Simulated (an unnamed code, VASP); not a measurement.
# GaN in VASP and in the unnamed code

```xyz
4
Lattice="3.3000 0.0000 0.0000 -1.6500 2.8579 0.0000 0.0000 0.0000 4.7559" Properties=species:S:1:pos:R:3 pbc="T T T"
Ga    0.0000    1.9053    1.1890
Ga    1.6500    0.9526    3.5669
N     1.6500    0.9526    1.1890
N     0.0000    1.9053    3.5669
```

Alike in both runs: task single point; functional LDA; k mesh 12 × 12 × 6; no spin polarisation.

|  | VASP | unnamed code |
| --- | --- | --- |
| version | VASP 6.6.1 | unnamed code |
| potentials or method | VASP PAW LDA potentials, release 64 (Ga_d, N) | plane waves, PAW |
| plane-wave cutoff (eV) | 520 | 420 |
| occupations | gaussian, width 0.01 eV | fixed |
| valence electrons in the cell | 36 | 36 |

|  | VASP | unnamed code | unnamed code less VASP |
| --- | --- | --- | --- |
| gap on the k mesh at the Fermi level (eV) | 1.46 | 1.45 | -0.014 |
| pressure (GPa) | -4.3 | -5.3 | -1.07 |
| traceless stress, the component that is largest in VASP (GPa) | 0.73 | 1.43 | +0.696 |

LDA's correlation is that of Perdew and Zunger in VASP and of Perdew and Wang (1992) in the unnamed code.

Time and hardware:

|  | VASP | unnamed code |
| --- | --- | --- |
| wall time | not given | 4.4 s |
| run on | 1 core | 2 threads |
| processor | Intel Xeon Platinum 8375C (Ice Lake) | Arm Neoverse N1 |
| launch command | `mpirun -np 1 vasp_std > vasp.out` | `dft run input.yaml --threads 2 --pin off --max-ram 2211MiB --backend cpu --events-out ev --progress --plain --runs-dir out` |

Each time is that of a single run on a host shared with other jobs, which can slow it. A run may also have computed things that aren't shown. The unnamed code was a development build.
